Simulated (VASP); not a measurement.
# TlO2 (fluorite type) (Fm-3m) in VASP: a series of runs, part 2 of 2

VASP 6.6.1.

### 3 Single point, PBE

Input file INCAR:

```
ALGO = Normal
EDIFF = 1E-6
ENCUT = 600
GGA = PE
GGA_COMPAT = F
ISIF = 2
ISMEAR = -1
LASPH = T
LCHARG = T
LELF = T
LREAL = F
LVHAR = T
LWAVE = F
NBANDS = 20
NELM = 120
PREC = Accurate
SIGMA = 0.06122561905347299
```

Input file KPOINTS:

```
k-points
0
Gamma
  12 12 12
```

Input file POSCAR:

```
TlO2
1.0
    0.0000000000      2.7667501573      2.7667501573
    2.7667501573      0.0000000000      2.7667501573
    2.7667501573      2.7667501573      0.0000000000
Tl O
1 2
Direct
    0.0000000000      0.0000000000      0.0000000000
    0.2500000000      0.2500000000      0.2500000000
    0.7500000000      0.7500000000      0.7500000000
```

Potentials or basis: VASP PAW PBE potentials, release 64 (Tl_d, O).

Command:

```bash
cat potpaw_PBE.64/Tl_d/POTCAR potpaw_PBE.64/O/POTCAR > POTCAR
mpirun -np 1 vasp_std > vasp.out
```

OUTCAR:

```text
EDIFF = 1E-6
   ENCUT = 600
   GGA = PE
   ISIF = 2
   ISMEAR = -1
   LASPH = T
   LREAL = F
   NELM = 120
   PREC = Accurate

 ion  position               nearest neighbor table
   1  0.000  0.000  0.000-   3 2.40   3 2.40   3 2.40   2 2.40   2 2.40   2 2.40   3 2.40   2 2.40

   2  0.250  0.250  0.250-   1 2.40   1 2.40   1 2.40   1 2.40
   3  0.750  0.750  0.750-   1 2.40   1 2.40   1 2.40   1 2.40

  LATTYP: Found a face centered cubic cell.
 ALAT       =     5.5335003146

  Lattice vectors:

 A1 = (   0.0000000000,   2.7667501573,   2.7667501573)
 A2 = (   2.7667501573,   0.0000000000,   2.7667501573)
 A3 = (   2.7667501573,   2.7667501573,   0.0000000000)

Analysis of symmetry for initial positions (statically):
=====================================================================
 Subroutine PRICEL returns:
 Original cell was already a primitive cell.

 Routine SETGRP: Setting up the symmetry group for a
 face centered cubic supercell.

 Subroutine GETGRP returns: Found 48 space group operations
 (whereof 48 operations were pure point group operations)
 out of a pool of 48 trial point group operations.

The static configuration has the point symmetry O_h .

Analysis of symmetry for dynamics (positions and initial velocities):
=====================================================================
 Subroutine PRICEL returns:
 Original cell was already a primitive cell.

 Routine SETGRP: Setting up the symmetry group for a
 face centered cubic supercell.

 Subroutine GETGRP returns: Found 48 space group operations
 (whereof 48 operations were pure point group operations)
 out of a pool of 48 trial point group operations.

[... 112 lines left out ...]
   PSTRESS=    0.0 pullay stress
   NELECT =      25.0000    total number of electrons
   NUPDOWN=      -1.0000    fix difference up-down
   EMIN   =  10.00;   EMAX   =-10.00  energy-range for DOS
   EFERMI =   0.00;   METHOD = LEGACY
   ISMEAR =    -1;   SIGMA  =   0.06  broadening in eV -4-tet -1-fermi 0-gaus
   EFERMI_NEDOS =   21; number of points for ismear=-14 and -15
   IALGO  =     38    algorithm
   IMIX   =      4    mixing-type and parameters
     AMIX     =   0.40;   BMIX     =  1.00
     AMIX_MAG =   1.60;   BMIX_MAG =  1.00
  volume/ion in A,a.u.               =      14.12        95.28
  Fermi-wavevector in a.u.,A,eV,Ry     =   1.373225  2.595018 25.657127  1.885746
  Thomas-Fermi vector in A             =   2.498761
   LORBIT       =      0    0 simple, 1 ext, 2 COOP (PROOUT), +10 PAW based schemes
   GGA     = PE    functional components
   LHFCALC =     F    Hartree Fock is set to
   AEXX    =    0.0000 exact exchange contribution
   IVDW    =     0    specifies the selected vdW correction
   LEPSILON=     F    determine dielectric tensor
   LRPA    =     F    only Hartree local field effects (RPA)
 non-spin polarized calculation
  energy-cutoff  :      600.00
  volume of cell :       42.36
 maximum number of plane-waves:      1428
   NGX = 15   NGY = 15   NGZ = 15

 number of electron      24.9999999 magnetization

 Free energy of the ion-electron system (eV)
  ---------------------------------------------------
  ext. energy  EPLUGINS =         0.00000000
  ---------------------------------------------------
  free energy    TOTEN  =       -12.44775395 eV

  energy without entropy =      -12.39287528  energy(sigma->0) =      -12.42031461

 E-fermi :   3.4464     XC(G=0): -10.6605

 val. band max:        3.4383404952   @ k =  -0.3333   0.2500   0.0000
 cond. band min:       3.4577448047   @ k =   0.5000   0.5000   0.0000
 fundamental gap:      0.0194043095
 Fermi energy:         3.4463811524

 k-point     1 :       0.0000    0.0000    0.0000
  band No.  band energies     occupation
      1     -14.0433      2.00000
      2     -11.9710      2.00000
      3      -6.3094      2.00000
      4      -6.3094      2.00000
      5      -6.3094      2.00000
      6      -5.7654      2.00000
[... 541 lines left out ...]
     19      19.6612      0.00000
     20      21.9603      0.00000

 [... further k-points ...]

------------------------ aborting loop because EDIFF is reached ----------------------------------------

  FORCE on cell =-STRESS in cart. coord.  units (eV):
  Direction    XX          YY          ZZ          XY          YZ          ZX
  --------------------------------------------------------------------------------------
  -------------------------------------------------------------------------------------
  Total       -1.1452348     -1.1452348     -1.1452348      0.0000000     -0.0000000      0.0000000
  in kB      -43.3176895    -43.3176895    -43.3176895      0.0000000     -0.0000000      0.0000000
  external PRESSURE =     -43.3176895 kB  Pullay stress =       0.0000000 kB

 VOLUME and BASIS-vectors are now :
 -----------------------------------------------------------------------------
  energy-cutoff  :      600.00
  volume of cell :       42.36
      direct lattice vectors                 reciprocal lattice vectors
     0.000000000  2.766750157  2.766750157    -0.180717438  0.180717438  0.180717438
     2.766750157  0.000000000  2.766750157     0.180717438 -0.180717438  0.180717438
     2.766750157  2.766750157  0.000000000     0.180717438  0.180717438 -0.180717438

 POSITION                                       TOTAL-FORCE (eV/Angst)
 -----------------------------------------------------------------------------------
      0.00000      0.00000      0.00000         0.000000     -0.000000      0.000000
      1.38338      1.38338      1.38338         0.000000      0.000000      0.000000
      4.15013      4.15013      4.15013        -0.000000      0.000000     -0.000000
 -----------------------------------------------------------------------------------
    total drift:                                0.000000     -0.000000      0.000000

  FREE ENERGIE OF THE ION-ELECTRON SYSTEM (eV)
  ---------------------------------------------------
  free  energy   TOTEN  =       -12.4477539515 eV

  energy  without entropy=      -12.3928752768  energy(sigma->0) =      -12.42031461
```

It took 39 s on 1 thread of Intel Xeon (Emerald Rapids), shared host; peak memory 0.22 GiB.

Results:

| Item | Value |
| --- | --- |
| Free energy | -12.4478 eV |
| Pressure | -4.3 GPa |
| Band gap on the k mesh | zero (an odd number of electrons rules out a gap without spin polarisation) |

Levels at points of the mesh, in eV from the Fermi level:
| k point | band 9 | band 10 | band 11 | band 12 | band 13 | band 14 | band 15 | band 16 | band 17 | band 18 |
| --- | --- | --- | --- | --- | --- | --- | --- | --- | --- | --- |
| (0.00, 0.00, 0.00) | -0.96 | -0.96 | -0.70 | -0.70 | -0.70 | -0.49 | 8.98 | 8.98 | 8.98 | 13.12 |
| (0.50, 0.00, 0.00) | -2.41 | -1.93 | -1.93 | -0.59 | -0.59 | 3.70 | 7.92 | 11.17 | 11.17 | 15.64 |
| (0.50, 0.50, 0.00) | -3.36 | -3.36 | 0.01 | 0.24 | 0.24 | 3.44 | 7.63 | 10.32 | 12.00 | 12.00 |

Caveat: the cell stands under tension; spin-orbit coupling is left out, which moves the levels of the heavy elements; an odd number of electrons without spin polarisation forces a metal; a magnetic or distorted state may lie lower.
